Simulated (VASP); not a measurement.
In: single point with PBE

Crystal: In.

```
CELL_PARAMETERS angstrom
0.00000 3.29667 3.29667
3.29667 0.00000 3.29667
3.29667 3.29667 0.00000
ATOMIC_POSITIONS crystal
In 0.00000 0.00000 0.00000
In 0.25000 0.25000 0.25000
```

This cell differs from its parent crystal: volume scaled by 0.9405.

- Program: VASP 6.6.1
- Task: single point
- Functional: PBE
- Potentials or basis: VASP PAW PBE potentials, release 64 (In_d)
- Cutoff: 520 eV
- k mesh: 9 × 9 × 9
- Occupations: fermi-dirac, width 0.05 eV
- Spin: no spin polarisation
- Dipole correction: no
- Further INCAR settings: ALGO = Normal; EDIFF = 1e-06; NBANDS = 20

The pressure is 1.6 GPa and the band gap on the k mesh is zero (band 13 reaches 6.49 eV, above the bottom of band 14 at 3.27 eV).

Levels at points of the mesh, in eV from the Fermi level:
```csv
k point,band 9,band 10,band 11,band 12,band 13,band 14,band 15,band 16,band 17,band 18
"(0.00, 0.00, 0.00)",-14.11,-14.11,-8.11,2.40,2.40,2.40,2.44,4.07,4.07,4.07
```

Wall time 23 s on 1 thread of Intel(R) Xeon(R) Platinum 8559C (Emerald Rapids), with other jobs on the host, peak memory 0.21 GiB.

Caveat: spin-orbit coupling is left out, which moves the levels of the heavy elements.
